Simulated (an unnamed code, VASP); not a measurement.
**Two plane-wave programs on FeRhC6N6**

```
CELL_PARAMETERS angstrom
0.00000 5.11700 5.11700
5.11700 0.00000 5.11700
5.11700 5.11700 0.00000
ATOMIC_POSITIONS crystal
Fe 0.50000 0.50000 0.50000
Rh 0.00000 0.00000 0.00000
C 0.81268 0.18732 0.18732
C 0.18732 0.81268 0.18732
C 0.18732 0.18732 0.81268
C 0.18732 0.81268 0.81268
C 0.81268 0.18732 0.81268
C 0.81268 0.81268 0.18732
N 0.69836 0.30164 0.30164
N 0.30164 0.69836 0.30164
N 0.30164 0.30164 0.69836
N 0.30164 0.69836 0.69836
N 0.69836 0.30164 0.69836
N 0.69836 0.69836 0.30164
```

Alike in both runs: task single point; functional PBE; k mesh 4 × 4 × 4; occupations gaussian, width 0.1 eV; collinear spin.

|  | VASP | unnamed code |
| --- | --- | --- |
| version | VASP 6.6.1 | unnamed code |
| potentials or method | VASP PAW PBE potentials, release 64 (Fe, Rh_pv, C, N) | scalar-relativistic, plane waves, PAW |
| plane-wave cutoff (eV) | 520 | 420 |
| valence electrons in the cell | 77 | 87 |

The unnamed code gave:

* pressure (GPa): 5.3
* rms of the force components (eV/Å): 0.969
* net moment per atom (μB): 0.36
* size of the moment on the site where the two differ most (μB): 3.85

Q: Which values does VASP return?

A: Pressure (GPa): 0.3; rms of the force components (eV/Å): 0.993; net moment per atom (μB): 0.07; size of the moment on the site where the two differ most (μB): 0.89.

The net moments are unlike, so the other rows may belong to different states. Site moments also hang on the region over which each program counts them. Atom by atom the forces differ by 0.726 eV/Å (rms over components). VASP's potentials hold 77 valence electrons a cell and the unnamed code's 87, so a difference there can come from the potentials and not from the codes.

Noted on VASP's run: the standard files for N, O and F lose accuracy on very short bonds.

Run times:

|  | VASP | unnamed code |
| --- | --- | --- |
| wall time | not given | 25 s |
| run on | 1 core | 1 thread |
| processor | Intel Xeon Platinum 8375C (Ice Lake) | Intel Xeon Platinum 8259CL (Skylake/Cascade Lake) |
| launch command | `mpirun -np 1 vasp_std > vasp.out` | `dft run input.yaml --threads 1 --pin off --max-ram 2560MiB --backend cpu --events-out ev --progress --plain --runs-dir out` |

Each run was timed once on a host shared with other jobs, which can slow it. A run may also have computed things that aren't shown. The unnamed code was a development build. These times show the scale of the cost.
